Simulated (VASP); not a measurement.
# Rb2Ag (P6/mmm) in VASP: relaxation of cell and atoms with r2SCAN

Aim: the relaxation of cell and atoms of Rb2Ag with r2SCAN.

Everything below comes from runs of VASP 6.6.1. Logs are shortened: lines on timing, memory, paths and dates and some standing lists are left out, and cuts for length are marked.

## (1) The cell of the first run

It takes space group P6/mmm (No. 191, hexagonal). The conventional cell has a = 5.245 Å, b = 5.245 Å, c = 4.141 Å, α = 90.00°, β = 90.00°, γ = 120.00°. Rb (site symmetry -6m2) has 5 Rb at 3.03 to 4.14 Å and 6 Ag at 3.67 Å within 4.2 Å. Within 4.8 Å of Ag (site symmetry 6/mmm) lie 12 Rb at 3.67 Å and 2 Ag at 4.14 Å.

## (2) Relaxation of cell and atoms, r2SCAN

Input file POSCAR:

```
Rb2Ag
1.0
    5.2448411967      0.0000000000      0.0000000000
   -2.6224205983      4.5421657151      0.0000000000
    0.0000000000      0.0000000000      4.1406645189
Rb Ag
2 1
Direct
    0.3333333333      0.6666666667      0.5000000000
    0.6666666667      0.3333333333      0.5000000000
    0.0000000000      0.0000000000      0.0000000000
```

Input file INCAR.step1:

```
ALGO = Normal ; EDIFF = 1E-5
EDIFFG = -0.005 ; ENCUT = 550
GGA = PE ; GGA_COMPAT = False
IBRION = 2 ; ISIF = 3
ISMEAR = 0 ; LASPH = True
LCHARG = False ; LREAL = False
LWAVE = True ; NELM = 120
NELMIN = 4 ; NSW = 100
PREC = Accurate ; SIGMA = 0.1
```

Input file INCAR.step2:

```
ALGO = Normal ; EDIFF = 1E-7
EDIFFG = -0.04 ; ENCUT = 550
GGA_COMPAT = False ; IBRION = 2
ISIF = 3 ; ISMEAR = 0
ISTART = 1 ; LASPH = True
LCHARG = False ; LMIXTAU = True
LREAL = False ; LWAVE = False
METAGGA = R2SCAN ; NELM = 120
NELMIN = 4 ; NSW = 90
PREC = Accurate ; SIGMA = 0.1
```

Input file KPOINTS:

```
k-points
0
Gamma
  6 6 4
```

Potentials or basis: VASP PAW PBE potentials, release 64 (Rb_sv, Ag).

On the command line:

```
cat potpaw_PBE.64/Rb_sv/POTCAR potpaw_PBE.64/Ag/POTCAR > POTCAR
cp INCAR.step1 INCAR
mpirun -np 1 vasp_std > vasp.out
cp INCAR.step2 INCAR
mpirun -np 1 vasp_std > vasp.out
```

OUTCAR:

```text
EDIFF = 1E-7
   EDIFFG = -0.04
   ENCUT = 550
   IBRION = 2
   ISIF = 3
   ISMEAR = 0
   ISTART = 1
   LASPH = True
   LREAL = False
   METAGGA = R2SCAN
   NELM = 120
   NELMIN = 4
   NSW = 90
   PREC = Accurate

 ion  position               nearest neighbor table
   1  0.333  0.667  0.500-   2 3.03   2 3.03   2 3.03   3 3.67   3 3.67   3 3.67   3 3.67   3 3.67
                             3 3.67   2 5.13   2 5.13   2 5.13   2 5.13   2 5.13   2 5.13
   2  0.667  0.333  0.500-   1 3.03   1 3.03   1 3.03   3 3.67   3 3.67   3 3.67   3 3.67   3 3.67
                             3 3.67   1 5.13   1 5.13   1 5.13   1 5.13   1 5.13   1 5.13
   3  0.000  0.000  0.000-   1 3.67   2 3.67   1 3.67   2 3.67   1 3.67   1 3.67   2 3.67   2 3.67
                             2 3.67   2 3.67   1 3.67   1 3.67

  LATTYP: Found a hexagonal cell.
 ALAT       =     5.2448411967
 C/A-ratio  =     0.7894737636

  Lattice vectors:

 A1 = (   5.2448411967,   0.0000000000,   0.0000000000)
 A2 = (  -2.6224205983,   4.5421657151,   0.0000000000)
 A3 = (   0.0000000000,   0.0000000000,   4.1406645189)

Analysis of symmetry for initial positions (statically):
=====================================================================
 Subroutine PRICEL returns:
 Original cell was already a primitive cell.

 Routine SETGRP: Setting up the symmetry group for a
 hexagonal supercell.

 Subroutine GETGRP returns: Found 24 space group operations
 (whereof 24 operations were pure point group operations)
 out of a pool of 24 trial point group operations.

The static configuration has the point symmetry D_6h.

Analysis of symmetry for dynamics (positions and initial velocities):
=====================================================================
 Subroutine PRICEL returns:
 Original cell was already a primitive cell.

 Routine SETGRP: Setting up the symmetry group for a
 hexagonal supercell.

 Subroutine GETGRP returns: Found 24 space group operations
 (whereof 24 operations were pure point group operations)
 out of a pool of 24 trial point group operations.

The dynamic configuration has the point symmetry D_6h.

 Subroutine INISYM returns: Found 24 space group operations
 (whereof 24 operations are pure point group operations),
 and found     1 'primitive' translations

----------------------------------------------------------------------------------------

                                     Primitive cell

  volume of cell :      98.6428

  direct lattice vectors                    reciprocal lattice vectors
     5.244841197  0.000000000  0.000000000     0.190663542  0.110079647  0.000000000
[... 76 lines left out ...]
   ISTART =      1    job   : 0-new  1-cont  2-samecut
   ICHARG =      0    charge: 1-file 2-atom 10-const
   ISPIN  =      1    spin polarized calculation?
   LNONCOLLINEAR =      F non collinear calculations
   LSORBIT =      F    spin-orbit coupling
   LASPH  =      T    aspherical Exc in radial PAW
   ENCUT  =  550.0 eV  40.42 Ry    6.36 a.u.  10.03 10.03  7.92*2*pi/ulx,y,z
   NELM   =    120;   NELMIN=  4; NELMDL=  0     # of ELM steps
   EDIFF  = 0.1E-06   stopping-criterion for ELM
   LREAL  =      F    real-space projection
   EDIFFG = -.4E-01   stopping-criterion for IOM
   NSW    =     90    number of steps for IOM
   IBRION =      2    ionic relax: 0-MD 1-quasi-New 2-CG
   NFREE  =      1    steps in history (QN), initial steepest desc. (CG)
   ISIF   =      3    stress and relaxation
   ISYM   =      2    0-nonsym 1-usesym 2-fastsym
   POTIM  = 0.5000    time-step for ionic-motion
   TEBEG  =    0.0;   TEEND  =   0.0 temperature during run
   PSTRESS=    0.0 pullay stress
   NELECT =      29.0000    total number of electrons
   NUPDOWN=      -1.0000    fix difference up-down
   EMIN   =  10.00;   EMAX   =-10.00  energy-range for DOS
   EFERMI =   0.00;   METHOD = LEGACY
   ISMEAR =     0;   SIGMA  =   0.10  broadening in eV -4-tet -1-fermi 0-gaus
   EFERMI_NEDOS =   21; number of points for ismear=-14 and -15
   IALGO  =     38    algorithm
   IMIX   =      4    mixing-type and parameters
     AMIX     =   0.40;   BMIX     =  1.00
     AMIX_MAG =   1.60;   BMIX_MAG =  1.00
  volume/ion in A,a.u.               =      32.88       221.89
  Fermi-wavevector in a.u.,A,eV,Ry     =   1.088560  2.057080 16.122399  1.184963
  Thomas-Fermi vector in A             =   2.224744
   LORBIT       =      0    0 simple, 1 ext, 2 COOP (PROOUT), +10 PAW based schemes
   METAGGA = R2SCAN    functional components
   LHFCALC =     F    Hartree Fock is set to
   AEXX    =    0.0000 exact exchange contribution
   IVDW    =     0    specifies the selected vdW correction
   LEPSILON=     F    determine dielectric tensor
   LRPA    =     F    only Hartree local field effects (RPA)
 conjugate gradient relaxation of ions
 non-spin polarized calculation
 Gauss-broadening in eV      SIGMA  =   0.10
  energy-cutoff  :      550.00
  volume of cell :       98.64
 maximum number of plane-waves:      2922
   NGX = 21   NGY = 21   NGZ = 15

--------------------------------------- Ionic step        1  -------------------------------------------

 number of electron      29.0000000 magnetization

 Free energy of the ion-electron system (eV)
  ---------------------------------------------------
  ext. energy  EPLUGINS =         0.00000000
  ---------------------------------------------------
  free energy    TOTEN  =       -47.76092691 eV

  energy without entropy =      -47.74092895  energy(sigma->0) =      -47.75092793

------------------------ aborting loop because EDIFF is reached ----------------------------------------

  FORCE on cell =-STRESS in cart. coord.  units (eV):
  Direction    XX          YY          ZZ          XY          YZ          ZX
  --------------------------------------------------------------------------------------
  -------------------------------------------------------------------------------------
  Total        4.5061978      4.5061978      1.0736663      0.0000000     -0.0000000     -0.0000000
  in kB       73.1906278     73.1906278     17.4387178      0.0000000     -0.0000000     -0.0000000
  external PRESSURE =      54.6066578 kB  Pullay stress =       0.0000000 kB
[... 209 lines left out ...]
--------------------------------------- Ionic step        7  -------------------------------------------

 number of electron      29.0000002 magnetization

 Free energy of the ion-electron system (eV)
  ---------------------------------------------------
  ext. energy  EPLUGINS =         0.00000000
  ---------------------------------------------------
  free energy    TOTEN  =       -48.39265108 eV

  energy without entropy =      -48.38633021  energy(sigma->0) =      -48.38949064

 E-fermi :   1.9263     XC(G=0):  -7.6936

 val. band max:        1.7784604053   @ k =   0.3333   0.1667   0.2500
 cond. band min:       1.9562175666   @ k =   0.3333   0.0000   0.2500
 fundamental gap:      0.1777571612
 Fermi energy:         1.9262845088

 k-point     1 :       0.0000    0.0000    0.0000
  band No.  band energies     occupation
      1     -28.4100      2.00000
      2     -28.2560      2.00000
      3     -12.2698      2.00000
      4     -12.2698      2.00000
      5     -11.7924      2.00000
      6     -11.6112      2.00000
[... 460 lines left out ...]
  FREE ENERGIE OF THE ION-ELECTRON SYSTEM (eV)
  ---------------------------------------------------
  free  energy   TOTEN  =       -48.3926510798 eV

  energy  without entropy=      -48.3863302100  energy(sigma->0) =      -48.38949064

 reached required accuracy - stopping structural energy minimisation
```

It took 41 min on 1 thread of Intel Xeon 8259CL, shared host; peak memory 0.27 GiB.

Results:

```yaml
Free_energy: -48.3927 eV
Relaxed_volume: 45.61 Å³/atom
Relaxed_cell: a = 6.132 Å, b = 6.132 Å, c = 4.202 Å, α = 90.00°, β = 90.00°, γ = 120.00°
Space_group_after_relaxing_to_0.1_Å: P6/mmm (No. 191)
Energy_gained_by_relaxing: 210.6 meV/atom
Ionic_steps: 7
Pressure_after_relaxing: -0.1 GPa
Band_gap_on_the_k_mesh: zero (an odd number of electrons rules out a gap without spin polarisation)
```

The path:
| step | energy change (eV) | largest force (eV/Å) | pressure (GPa) | volume (Å³) |
| --- | --- | --- | --- | --- |
| 1 | 0.0000 | 0.0000 | 5.46 | 98.64 |
| 2 | -0.4628 | 0.0000 | 2.00 | 115.42 |
| 3 | -0.6100 | 0.0000 | 0.38 | 130.88 |
| 4 | -0.6246 | 0.0000 | -0.04 | 137.21 |
| 5 | -0.6252 | 0.0000 | -0.14 | 138.97 |
| 6 | -0.6292 | 0.0000 | -0.10 | 138.09 |
| 7 | -0.6317 | 0.0000 | -0.05 | 136.84 |

Final structure:
```
Rb Ag
1.0
     6.13183    0.00000    0.00000
    -3.06592    5.31032    0.00000
     0.00000    0.00000    4.20236
Rb Ag
2 1
Direct
  0.33333 0.66667 0.50000
  0.66667 0.33333 0.50000
  0.00000 0.00000 0.00000
```

Caveat: the k points lie up to 0.37 Å⁻¹ apart in the final cell, too coarse for converged energies and pressures of a metal; the volume moved by over 15 % at a fixed basis, so the end points are rough; the PAW data sets were made with another functional, which shifts forces and pressure a little.

The gap in the log of VASP goes by the Fermi energy; the results here count the filled bands.